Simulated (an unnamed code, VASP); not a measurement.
One calculation of CaSc2, two programs

```
Ca Sc
1.0
     8.15109    0.00000    0.00000
     0.00000    8.15109    0.00000
     0.00000    0.00000    3.19685
Ca Sc
2 4
Direct
  0.00000 0.00000 0.00000
  0.50000 0.50000 0.50000
  0.25384 0.25384 0.00000
  0.24616 0.75384 0.50000
  0.74616 0.74616 0.00000
  0.75384 0.24616 0.50000
```

Alike in both runs: functional PBE; k mesh 4 × 4 × 4; occupations gaussian, width 0.1 eV; no spin polarisation.

The unnamed code relaxed the structure, and its values are those at the end. VASP's run is a single point on that final structure, the one shown.

|  | VASP | unnamed code |
| --- | --- | --- |
| version | VASP 6.6.1 | unnamed code |
| potentials or method | VASP PAW PBE potentials, release 64 (Ca_sv, Sc_sv) | scalar-relativistic, plane waves, PAW |
| plane-wave cutoff (eV) | 520 | 420 |
| valence electrons in the cell | 64 | 64 |

```csv
,VASP,unnamed code,unnamed code less VASP
gap on the k mesh at the Fermi level (eV),none,none,-
pressure (GPa),0.1,0.1,-0.02
```

A gap of «none» marks a metal or a gap that the smearing closes. The functional is the same, so the differences come from potentials, cutoffs and numerics.

The k mesh is coarse, so the values compare programs but aren't converged.

Time and hardware:

|  | unnamed code | VASP |
| --- | --- | --- |
| wall time | 136 s | not given |
| run on | 1 thread | 1 core |
| processor | Arm Neoverse V1 | Intel Xeon Platinum 8259CL (Skylake/Cascade Lake) |
| launch command | `dft run input.yaml --threads 1 --pin off --max-ram 2560MiB --backend cpu --events-out ev --progress --plain --runs-dir out` | `mpirun -np 1 vasp_std > vasp.out` |

Each run was timed once on a shared host, so it is rough. The unnamed code's time covers its whole relaxation, of 15 steps. The unnamed code was a development build. These times show the scale of the cost.
